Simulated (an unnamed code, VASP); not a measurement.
# YbN: VASP beside the unnamed code

```xyz
2
Lattice="0.0000 2.6401 2.6401 2.6401 0.0000 2.6401 2.6401 2.6401 0.0000" Properties=species:S:1:pos:R:3 pbc="T T T"
Yb    0.0000    0.0000    0.0000
N     1.3200    1.3200    1.3200
```

Alike in both runs: task single point; functional PBE; k mesh 8 × 8 × 8; occupations gaussian, width 0.05 eV; collinear spin; Hubbard terms Yb f U = 6.0 eV.

```csv
,VASP,unnamed code
version,VASP 6.6.1,unnamed code
potentials or method,"VASP PAW PBE potentials, release 64 (Yb, N)","scalar-relativistic, plane waves, PAW"
plane-wave cutoff (eV),520,420
valence electrons in the cell,29,29
```

```tsv
	VASP	unnamed code	unnamed code less VASP
pressure (GPa)	-3.4	-7.2	-3.78
traceless stress, the component that is largest in VASP (GPa)	0.00	-0.11	-0.114
net moment per atom (μB)	0.50	0.50	0.000
size of the moment on the site where the two differ most (μB)	0.52	0.98	+0.456
```

Site moments also hang on the region over which each program counts them. The programs project onto different local orbitals, so the same U acts differently, and such runs can settle in different states. The unnamed code's warnings: symmetry narrowed by occupation matrices.

Spin-orbit coupling is off throughout.

Time and hardware:

- unnamed code: 8.2 s of wall time on 2 threads of an Arm Neoverse V2, started by `dft run input.yaml --threads 2 --pin off --max-ram 2662MiB --backend cpu --events-out ev --progress --plain --runs-dir out`.

Each time is that of a single run on a host shared with other jobs, which can slow it. A run may also have computed things that aren't shown. The unnamed code was a development build.
